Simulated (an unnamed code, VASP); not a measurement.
Two plane-wave programs on AlFe

```
Fe Al
1.0
     2.84000    0.00000    0.00000
     0.00000    2.84000    0.00000
     0.00000    0.00000    2.84000
Fe Al
1 1
Cartesian
  0.0000 0.0000 0.0000
  1.4200 1.4200 1.4200
```

Alike in both runs: task relaxation of cell and atoms; functional PBE; dispersion D3(BJ); k mesh 14 × 14 × 14; occupations gaussian, width 0.1 eV; no spin polarisation.

|  | VASP | unnamed code |
| --- | --- | --- |
| version | VASP 6.6.1 | unnamed code |
| potentials or method | VASP PAW PBE potentials, release 64 (Fe, Al) | scalar-relativistic, plane waves, PAW |
| plane-wave cutoff (eV) | 600 | 420 |
| valence electrons in the cell | 11 | 19 |

```csv
,VASP,unnamed code,unnamed code less VASP
"gap on the k mesh at the Fermi level, each at its own relaxed structure (eV)",none,none,-
relaxed volume (Å³/atom),11.44,11.44,-0.001
relaxed length of the cell vector where the two differ most in proportion (Å),2.839,2.839,-0.0001
```

A gap of «none» marks a metal or a gap that the smearing closes. VASP's potentials hold 11 valence electrons a cell and the unnamed code's 19, so a difference there can come from the potentials and not from the codes.

Time and hardware:

- unnamed code: 3.2 s of wall time on 4 threads of an Intel Xeon Platinum 8259CL (Skylake/Cascade Lake), started by `dft run input.yaml --threads 4 --pin off --max-ram 10240MiB --backend cpu --events-out ev --progress --plain --runs-dir out`.

Each time is that of a single run on a shared host, so it is rough. The unnamed code's time covers its whole relaxation, of 4 steps. The unnamed code was a development build.
